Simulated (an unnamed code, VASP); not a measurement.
Si5N: VASP beside the unnamed code

Contents of INCAR:

```
PREC = Accurate
ENCUT = 600
EDIFF = 1E-6
ISMEAR = 0
SIGMA = 0.1
LREAL = False
LASPH = True
NELM = 100
ALGO = Normal
ISIF = 3
LWAVE = False
LCHARG = False
GGA = PE
IBRION = 2
NSW = 100
EDIFFG = -0.01
```

KPOINTS

```
Automatic mesh
0
Gamma
  8 8 8
```

POSCAR

```
Si5N
1.0
    3.6195139676     -3.1042929612      0.0000000000
    3.6195139676      3.1042929612      0.0000000000
   -0.3451263609      0.0000000000      4.4663186163
Si N
5 1
Direct
    0.4519390482      0.9701048987      0.0697828451
    0.9701048987      0.4519390482      0.0697828451
    0.1624277948      0.7849864087      0.3941574547
    0.7849864087      0.1624277948      0.3941574547
    0.5081735962      0.5081735962      0.7506048804
    0.2832862234      0.2832862234      0.8978521800
```

Input for the unnamed code:

```yaml
crystal:
  lattice:
    - [3.6195139676, -3.1042929612, 0.0]
    - [3.6195139676, 3.1042929612, 0.0]
    - [-0.3451263609, 0.0, 4.4663186163]
  atoms:
    - { symbol: Si, position: [0.4519390482, 0.9701048987, 0.0697828451] }
    - { symbol: Si, position: [0.9701048987, 0.4519390482, 0.0697828451] }
    - { symbol: Si, position: [0.1624277948, 0.7849864087, 0.3941574547] }
    - { symbol: Si, position: [0.7849864087, 0.1624277948, 0.3941574547] }
    - { symbol: Si, position: [0.5081735962, 0.5081735962, 0.7506048804] }
    - { symbol: "N", position: [0.2832862234, 0.2832862234, 0.89785218] }
basis:
  ecutwfc: 420
kpoints:
  mp_grid: { grid: [8, 8, 8] }
hamiltonian:
  xc: pbe
scf:
  occupations: { method: gaussian, width: 0.1 }
output:
  forces: true
  stress: true
  eigenvalues: true
relax:
  adjacent_minimum: "off"
  f_tol: 0.01
  max_steps: 80
  cell: { stress_tol: 0.05 }
```

Alike in both runs: task relaxation of cell and atoms; functional PBE; k mesh 8 × 8 × 8; occupations gaussian, width 0.1 eV; no spin polarisation.

|  | VASP | unnamed code |
| --- | --- | --- |
| version | VASP 6.6.1 | unnamed code |
| potentials or method | VASP PAW PBE potentials, release 64 (Si, N) | scalar-relativistic, plane waves, PAW |
| plane-wave cutoff (eV) | 600 | 420 |
| valence electrons in the cell | 25 | 25 |

|  | VASP | unnamed code | unnamed code less VASP |
| --- | --- | --- | --- |
| gap on the k mesh at the Fermi level, each at its own relaxed structure (eV) | none | none | - |
| relaxed volume (Å³/atom) | 16.69 | 16.71 | +0.015 |
| relaxed length of the cell vector where the two differ most in proportion (Å) | 4.476 | 4.477 | +0.0018 |

A gap of «none» marks a metal or a gap that the smearing closes.

Time and hardware:

|  | VASP | unnamed code |
| --- | --- | --- |
| wall time | not given | 66 s |
| run on | 1 core | 1 thread |
| processor | Intel Xeon Platinum 8259CL (Skylake/Cascade Lake) | AMD EPYC 9R45 (Zen 5) |
| launch command | `mpirun -np 1 vasp_std > vasp.out` | `dft run input.yaml --threads 1 --pin off --max-ram 2560MiB --backend cpu --events-out ev --progress --plain --runs-dir out` |

Each run was timed once on a shared host, so it is rough. The unnamed code's time covers its whole relaxation, of 6 steps. The unnamed code was a development build.
